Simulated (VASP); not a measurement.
NaLaMnMoO6: single point with HSE06

The system is NaLaMnMoO6.

```
CELL_PARAMETERS angstrom
0.00000 3.86259 3.86259
3.86259 0.00000 3.86259
3.86259 3.86259 0.00000
ATOMIC_POSITIONS crystal
Na 0.25000 0.25000 0.25000
La 0.75000 0.75000 0.75000
Mn 0.50000 0.50000 0.50000
Mo 0.00000 0.00000 0.00000
O 0.74662 0.25338 0.25338
O 0.25338 0.25338 0.74662
O 0.25338 0.74662 0.25338
O 0.74662 0.25338 0.74662
O 0.74662 0.74662 0.25338
O 0.25338 0.74662 0.74662
```

```json
{
 "Program": "VASP 6.6.1",
 "Task": "single point",
 "Functional": "HSE06",
 "Potentials or basis": "VASP PAW PBE potentials, release 64 (Na_pv, La, Mn_pv, Mo_sv, O)",
 "Cutoff": "520 eV",
 "k mesh": "3 × 3 × 3",
 "Occupations": "fermi-dirac, width 0.05 eV",
 "Spin": "collinear spin, ferromagnetic start",
 "Starting moments": "[0.0, 0.0, 4.0, 1.0, 0.0, 0.0, 0.0, 0.0, 0.0, 0.0] μB",
 "Dipole correction": "no",
 "Grid for exact exchange (PRECFOCK)": "Fast",
 "Further INCAR settings": "ALGO = Normal; EDIFF = 1e-06; NBANDS = 56",
 "Share of exact exchange": "0.25",
 "Screening parameter": "0.2079 1/Å"
}
```

```yaml
Pressure: -2.9 GPa
Largest_force: 0.152 eV/Å
Net_moment: -1.60 μB per cell
Site_moments: Na +0.00; La +0.04; Mn -2.90; Mo +1.18; O -0.00 μB
Valence_electrons_inside_the_program's_atomic_spheres: Na 6.01; La 8.31; Mn 11.65; Mo 12.35; O 5.08
```

Forces on the atoms (eV/Å):
```
Na   0.000  0.000  0.000
La   0.000  0.000  0.000
Mn   0.000  0.000  0.000
Mo   0.000  0.000  0.000
O    0.152  0.000  0.000
O    0.000  0.000  0.152
O    0.000  0.152  0.000
O    0.000 -0.152  0.000
O    0.000  0.000 -0.152
O   -0.152  0.000  0.000
```

Levels at points of the mesh, in eV from the Fermi level:
Spin up:
```csv
k point,band 38,band 39,band 40,band 41,band 42,band 43
"(0.00, 0.00, 0.00)",-3.42,-1.75,-1.75,-1.75,1.78,1.78
```
Spin down:
| k point | band 39 | band 40 | band 41 | band 42 | band 43 | band 44 |
| --- | --- | --- | --- | --- | --- | --- |
| (0.00, 0.00, 0.00) | -3.56 | -3.56 | -3.56 | -0.71 | -0.71 | 1.48 |

Run time: 40 min on 4 MPI ranks on Intel(R) Xeon(R) Platinum 8259CL CPU @ 2.50GHz (Skylake/Cascade Lake), on a shared host, peak memory 0.48 GiB a rank.

Caveat: the k points lie up to 0.47 Å⁻¹ apart; the PAW data sets were made with another functional, which shifts forces and pressure a little; spin-orbit coupling is left out, which moves the levels of the heavy elements; a cell with one magnetic atom can't hold antiferromagnetic order, which such compounds often take.
